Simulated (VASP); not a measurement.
# MnO2 (fluorite type) (Fm-3m) in VASP: a series of runs

The runs below take MnO2 (fluorite type) through single point, with r2SCAN.

Everything below comes from runs of VASP 6.6.1. Logs are shortened: lines on timing, memory, paths and dates and some standing lists are left out, and cuts for length are marked.

## Step 1: The cell of the first run

It takes space group Fm-3m (No. 225, cubic). The conventional cell has a = 4.541 Å, b = 4.541 Å, c = 4.541 Å, α = 90.00°, β = 90.00°, γ = 90.00°. Within 2.6 Å of Mn (site symmetry m-3m) lie 8 O at 1.97 Å. O (site symmetry -43m) has 4 Mn at 1.97 Å and 6 O at 2.27 Å within 2.6 Å.

## Step 2: Single point, r2SCAN

Contents of POSCAR:

```
MnO2
1.0
    0.0000000000      2.2707380351      2.2707380351
    2.2707380351      0.0000000000      2.2707380351
    2.2707380351      2.2707380351      0.0000000000
Mn O
1 2
Direct
    0.0000000000      0.0000000000      0.0000000000
    0.2500000000      0.2500000000      0.2500000000
    0.7500000000      0.7500000000      0.7500000000
```

Contents of INCAR.step1:

```
SYSTEM = MnO2
ALGO = Normal ; EDIFF = 1E-4
ENCUT = 520 ; GGA = PE
ISMEAR = -1 ; LASPH = .TRUE.
LCHARG = .FALSE. ; LREAL = .FALSE.
LWAVE = .TRUE. ; NBANDS = 20
NELM = 80 ; PREC = Accurate
SIGMA = 0.1
```

Contents of INCAR.step2:

```
SYSTEM = MnO2
ALGO = Normal ; EDIFF = 1E-6
ENCUT = 520 ; ISIF = 2
ISMEAR = -1 ; ISTART = 1
LASPH = .TRUE. ; LCHARG = .TRUE.
LELF = .TRUE. ; LMIXTAU = .TRUE.
LREAL = .FALSE. ; LVHAR = .TRUE.
LWAVE = .FALSE. ; METAGGA = R2SCAN
NBANDS = 20 ; NELM = 80
PREC = Accurate ; SIGMA = 0.1
```

Contents of KPOINTS:

```
k-points
0
G
  13 13 13
  0 0 0
```

Potentials or basis: VASP PAW PBE potentials, release 64 (Mn_pv, O).

Run with:

```console
$ cat potpaw_PBE.64/Mn_pv/POTCAR potpaw_PBE.64/O/POTCAR > POTCAR
$ cp INCAR.step1 INCAR
$ mpirun -np 1 vasp_std > vasp.out
$ cp INCAR.step2 INCAR
$ mpirun -np 1 vasp_std > vasp.out
```

OUTCAR:

```text
SYSTEM = MnO2
   EDIFF = 1E-6
   ENCUT = 520
   ISIF = 2
   ISMEAR = -1
   ISTART = 1
   LASPH = .TRUE.
   LREAL = .FALSE.
   METAGGA = R2SCAN
   NELM = 80
   PREC = Accurate

 ion  position               nearest neighbor table
   1  0.000  0.000  0.000-   3 1.97   3 1.97   3 1.97   2 1.97   3 1.97   2 1.97   2 1.97   2 1.97

   2  0.250  0.250  0.250-   1 1.97   1 1.97   1 1.97   1 1.97
   3  0.750  0.750  0.750-   1 1.97   1 1.97   1 1.97   1 1.97

  LATTYP: Found a face centered cubic cell.
 ALAT       =     4.5414760702

  Lattice vectors:

 A1 = (   0.0000000000,   2.2707380351,   2.2707380351)
 A2 = (   2.2707380351,   0.0000000000,   2.2707380351)
 A3 = (   2.2707380351,   2.2707380351,   0.0000000000)

Analysis of symmetry for initial positions (statically):
=====================================================================
 Subroutine PRICEL returns:
 Original cell was already a primitive cell.

 Routine SETGRP: Setting up the symmetry group for a
 face centered cubic supercell.

 Subroutine GETGRP returns: Found 48 space group operations
 (whereof 48 operations were pure point group operations)
 out of a pool of 48 trial point group operations.

The static configuration has the point symmetry O_h .

Analysis of symmetry for dynamics (positions and initial velocities):
=====================================================================
 Subroutine PRICEL returns:
 Original cell was already a primitive cell.

 Routine SETGRP: Setting up the symmetry group for a
 face centered cubic supercell.

 Subroutine GETGRP returns: Found 48 space group operations
 (whereof 48 operations were pure point group operations)
 out of a pool of 48 trial point group operations.

The dynamic configuration has the point symmetry O_h .

 Subroutine INISYM returns: Found 48 space group operations
 (whereof 48 operations are pure point group operations),
 and found     1 'primitive' translations

----------------------------------------------------------------------------------------

                                     Primitive cell

  volume of cell :      23.4170

  direct lattice vectors                    reciprocal lattice vectors
     0.000000000  2.270738035  2.270738035    -0.220192727  0.220192727  0.220192727
     2.270738035  0.000000000  2.270738035     0.220192727 -0.220192727  0.220192727
     2.270738035  2.270738035  0.000000000     0.220192727  0.220192727 -0.220192727

  length of vectors
     3.211308526  3.211308526  3.211308526     0.381384990  0.381384990  0.381384990

  position of ions in fractional coordinates (direct lattice)
     0.000000000  0.000000000  0.000000000
     0.250000000  0.250000000  0.250000000
     0.750000000  0.750000000  0.750000000

  ion indices of the primitive-cell ions
   primitive index   ion index
                 1           1
                 2           2
                 3           3

----------------------------------------------------------------------------------------

 KPOINTS: k-points

Automatic generation of k-mesh.
 Grid dimensions read from file:
 generate k-points for:   13   13   13

 Generating k-lattice:

  Cartesian coordinates                     Fractional coordinates (reciprocal lattice)
    -0.016937902  0.016937902  0.016937902     0.076923077  0.000000000  0.000000000
     0.016937902 -0.016937902  0.016937902     0.000000000  0.076923077  0.000000000
     0.016937902  0.016937902 -0.016937902     0.000000000  0.000000000  0.076923077

  Length of vectors
     0.029337307  0.029337307  0.029337307

  Shift w.r.t. Gamma in fractional coordinates (k-lattice)
     0.000000000  0.000000000  0.000000000

 Subroutine IBZKPT returns following result:
 ===========================================

 Found     84 irreducible k-points:

 Following reciprocal coordinates:
            Coordinates               Weight
  0.000000  0.000000  0.000000      1.000000
  0.076923  0.000000  0.000000      8.000000
  0.153846  0.000000  0.000000      8.000000
  0.230769  0.000000  0.000000      8.000000
  0.307692  0.000000  0.000000      8.000000
  0.384615  0.000000  0.000000      8.000000
[... 16 lines left out ...]
  0.384615  0.153846  0.000000     24.000000
  0.461538  0.153846  0.000000     24.000000
 [... further k-points ...]
   k-points           NKPTS =     84   k-points in BZ     NKDIM =     84   number of bands    NBANDS=     20
   number of dos      NEDOS =    301   number of ions     NIONS =      3
   total plane-waves  NPLWV =  13824
   dimension x,y,z NGX =    24 NGY =   24 NGZ =   24
   dimension x,y,z NGXF=    48 NGYF=   48 NGZF=   48
   ions per type =               1   2
   NGX,Y,Z   is equivalent  to a cutoff of  12.42, 12.42, 12.42 a.u.
   NGXF,Y,Z  is equivalent  to a cutoff of  24.85, 24.85, 24.85 a.u.
 SYSTEM =  MnO2
   PREC   = accura    normal or accurate (medium, high low for compatibility)
   ISTART =      1    job   : 0-new  1-cont  2-samecut
   ICHARG =      0    charge: 1-file 2-atom 10-const
   ISPIN  =      1    spin polarized calculation?
   LNONCOLLINEAR =      F non collinear calculations
   LSORBIT =      F    spin-orbit coupling
   LASPH  =      T    aspherical Exc in radial PAW
   ENCUT  =  520.0 eV  38.22 Ry    6.18 a.u.   5.97  5.97  5.97*2*pi/ulx,y,z
   NELM   =     80;   NELMIN=  2; NELMDL=  0     # of ELM steps
   EDIFF  = 0.1E-05   stopping-criterion for ELM
   LREAL  =      F    real-space projection
[... 7 lines left out ...]
   TEBEG  =    0.0;   TEEND  =   0.0 temperature during run
   PSTRESS=    0.0 pullay stress
   NELECT =      25.0000    total number of electrons
   NUPDOWN=      -1.0000    fix difference up-down
   EMIN   =  10.00;   EMAX   =-10.00  energy-range for DOS
   EFERMI =   0.00;   METHOD = LEGACY
   ISMEAR =    -1;   SIGMA  =   0.10  broadening in eV -4-tet -1-fermi 0-gaus
   EFERMI_NEDOS =   21; number of points for ismear=-14 and -15
   IALGO  =     38    algorithm
   IMIX   =      4    mixing-type and parameters
     AMIX     =   0.40;   BMIX     =  1.00
     AMIX_MAG =   1.60;   BMIX_MAG =  1.00
  volume/ion in A,a.u.               =       7.81        52.68
  Fermi-wavevector in a.u.,A,eV,Ry     =   1.673187  3.161865 38.090252  2.799555
  Thomas-Fermi vector in A             =   2.758202
   LORBIT       =      0    0 simple, 1 ext, 2 COOP (PROOUT), +10 PAW based schemes
   METAGGA = R2SCAN    functional components
   LHFCALC =     F    Hartree Fock is set to
   AEXX    =    0.0000 exact exchange contribution
   IVDW    =     0    specifies the selected vdW correction
   LEPSILON=     F    determine dielectric tensor
   LRPA    =     F    only Hartree local field effects (RPA)
 non-spin polarized calculation
  energy-cutoff  :      520.00
  volume of cell :       23.42
 maximum number of plane-waves:       646
   NGX = 11   NGY = 11   NGZ = 11

 number of electron      25.0000020 magnetization

 Free energy of the ion-electron system (eV)
  ---------------------------------------------------
  ext. energy  EPLUGINS =         0.00000000
  ---------------------------------------------------
  free energy    TOTEN  =       -30.14551184 eV

  energy without entropy =      -30.01925258  energy(sigma->0) =      -30.08238221

 E-fermi :   7.4228     XC(G=0): -14.1277

 val. band max:        7.4122296666   @ k =   0.4615   0.3077   0.0000
 cond. band min:       7.4269229454   @ k =  -0.4615   0.3077   0.0769
 fundamental gap:      0.0146932788
 Fermi energy:         7.4228113731

 k-point     1 :       0.0000    0.0000    0.0000
  band No.  band energies     occupation
      1     -42.7978      2.00000
      2     -42.7977      2.00000
      3     -42.7976      2.00000
      4     -15.0717      2.00000
      5      -9.7549      2.00000
      6       0.1740      2.00000
[... 12 lines left out ...]
     19      22.2576      0.00000
     20      22.2576      0.00000

 k-point     2 :       0.0769    0.0000    0.0000
  band No.  band energies     occupation
      1     -42.8021      2.00000
      2     -42.7984      2.00000
      3     -42.7982      2.00000
      4     -14.9928      2.00000
      5      -9.8730      2.00000
      6       0.2322      2.00000
[... 12 lines left out ...]
     19      22.4759      0.00000
     20      22.4760      0.00000

 k-point     3 :       0.1538    0.0000    0.0000
  band No.  band energies     occupation
      1     -42.8142      2.00000
      2     -42.8001      2.00000
      3     -42.7999      2.00000
      4     -14.7623      2.00000
      5     -10.1940      2.00000
      6       0.3986      2.00000
[... 12 lines left out ...]
     19      23.1104      0.00000
     20      23.1104      0.00000

 k-point     4 :       0.2308    0.0000    0.0000
  band No.  band energies     occupation
      1     -42.8312      2.00000
      2     -42.8025      2.00000
      3     -42.8023      2.00000
      4     -14.4016      2.00000
      5     -10.6442      2.00000
      6       0.6481      2.00000
[... 12 lines left out ...]
     19      24.1037      0.00000
     20      24.1038      0.00000

 k-point     5 :       0.3077    0.0000    0.0000
  band No.  band energies     occupation
      1     -42.8492      2.00000
      2     -42.8050      2.00000
      3     -42.8049      2.00000
      4     -13.9439      2.00000
      5     -11.1552      2.00000
      6       0.9349      2.00000
[... 12 lines left out ...]
     19      25.3701      0.00000
     20      25.3702      0.00000
[... 353 lines left out ...]
      6       0.4345      2.00000
[... 12 lines left out ...]
     19      24.4400      0.00000
     20      24.5465      0.00000

 k-point    22 :       0.3077    0.1538    0.0000
  band No.  band energies     occupation
      1     -42.8403      2.00000
      2     -42.8091      2.00000
      3     -42.8087      2.00000
      4     -14.0271      2.00000
      5     -10.9907      2.00000
      6       0.6378      2.00000
[... 12 lines left out ...]
     19      25.2238      0.00000
     20      25.6045      0.00000

 k-point    23 :       0.3846    0.1538    0.0000
  band No.  band energies     occupation
      1     -42.8542      2.00000
      2     -42.8131      2.00000
      3     -42.8108      2.00000
      4     -13.5805      2.00000
      5     -11.4291      2.00000
      6       0.7602      2.00000
[... 12 lines left out ...]
     19      26.0948      0.00000
     20      26.8062      0.00000

 k-point    24 :       0.4615    0.1538    0.0000
  band No.  band energies     occupation
      1     -42.8642      2.00000
      2     -42.8170      2.00000
      3     -42.8117      2.00000
      4     -13.1052      2.00000
      5     -11.8824      2.00000
      6       0.6756      2.00000
[... 12 lines left out ...]
     19      26.9928      0.00000
     20      28.0044      0.00000

 [... further k-points ...]
[... 5 lines left out ...]
  --------------------------------------------------------------------------------------
  -------------------------------------------------------------------------------------
  Total        1.3963781      1.3963781      1.3963781      0.0000000     -0.0000000      0.0000000
  in kB       95.5394017     95.5394017     95.5394017      0.0000000     -0.0000000      0.0000000
  external PRESSURE =      95.5394017 kB  Pullay stress =       0.0000000 kB

 VOLUME and BASIS-vectors are now :
 -----------------------------------------------------------------------------
  energy-cutoff  :      520.00
  volume of cell :       23.42
      direct lattice vectors                 reciprocal lattice vectors
     0.000000000  2.270738035  2.270738035    -0.220192727  0.220192727  0.220192727
     2.270738035  0.000000000  2.270738035     0.220192727 -0.220192727  0.220192727
     2.270738035  2.270738035  0.000000000     0.220192727  0.220192727 -0.220192727

 POSITION                                       TOTAL-FORCE (eV/Angst)
 -----------------------------------------------------------------------------------
      0.00000      0.00000      0.00000        -0.000000      0.000000     -0.000000
      1.13537      1.13537      1.13537         0.000000      0.000000     -0.000000
      3.40611      3.40611      3.40611        -0.000000     -0.000000      0.000000
 -----------------------------------------------------------------------------------
    total drift:                               -0.000000      0.000000      0.000000

  FREE ENERGIE OF THE ION-ELECTRON SYSTEM (eV)
  ---------------------------------------------------
  free  energy   TOTEN  =       -30.1455118370 eV

  energy  without entropy=      -30.0192525761  energy(sigma->0) =      -30.08238221
```

Run time: 2.9 min. Hardware: 1 thread of Intel Xeon 8259CL, shared host; peak memory 0.17 GiB.

What came out:

| Quantity | Value |
| --- | --- |
| Free energy | -30.1455 eV |
| Pressure | 9.6 GPa |
| Band gap on the k mesh | zero (an odd number of electrons rules out a gap without spin polarisation) |

Caveat: the cell stands under pressure; the PAW data sets were made with another functional, which shifts forces and pressure a little; an odd number of electrons without spin polarisation forces a metal; a magnetic or distorted state may lie lower; the run has no spin polarisation; semilocal functionals often make such compounds metallic where correlation or magnetic order opens a gap, which also shifts bond lengths.

[end of part 1 of 2]
